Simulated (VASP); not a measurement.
Crystal: PbF2.

```xyz
3
Lattice="0.0000 2.9579 2.9579 2.9579 0.0000 2.9579 2.9579 2.9579 0.0000" Properties=species:S:1:pos:R:3 pbc="T T T"
Pb    0.0000    0.0000    0.0000
F     4.4369    4.4369    4.4369
F     1.4790    1.4790    1.4790
```

```yaml
Program: VASP 6.6.1
Task: relaxation of cell and atoms
Functional: PBE
Potentials_or_basis: VASP PAW PBE potentials, release 64 (Pb_d, F)
Cutoff: 600 eV
k_mesh: 8 × 8 × 8
Occupations: gaussian, width 0.02 eV
Spin: no spin polarisation
```

At the start: pressure 2.9 GPa; volume 17.25 Å³/atom.

Where does the relaxation end?

Over 3 steps the energy falls by 6.1 meV/atom and the volume is 17.95 Å³/atom (+4.0 %); space group Fm-3m (No. 225, to 0.1 Å) before and after.

Step by step:
```csv
step,energy change (eV),largest force (eV/Å),pressure (GPa),volume (Å³)
1,0.0000,0.0000,2.90,51.76
2,-0.0179,0.0000,-0.35,54.14
3,-0.0182,0.0000,0.00,53.85
```

Final structure:
```yaml
crystal:
  lattice:
    - [0.00000, 2.99715, 2.99715]
    - [2.99715, 0.00000, 2.99715]
    - [2.99715, 2.99715, 0.00000]
  atoms:
    - { symbol: Pb, position: [0.00000, 0.00000, 0.00000] }
    - { symbol: F, position: [0.75000, 0.75000, 0.75000] }
    - { symbol: F, position: [0.25000, 0.25000, 0.25000] }
```

Cost: the PBE cell relaxation behind this (3 atoms in its input) took 1.7 min on one MPI rank of Intel Xeon 8481C. The command was `mpirun -np 1 vasp_std > vasp.out`. The host was shared with other jobs.
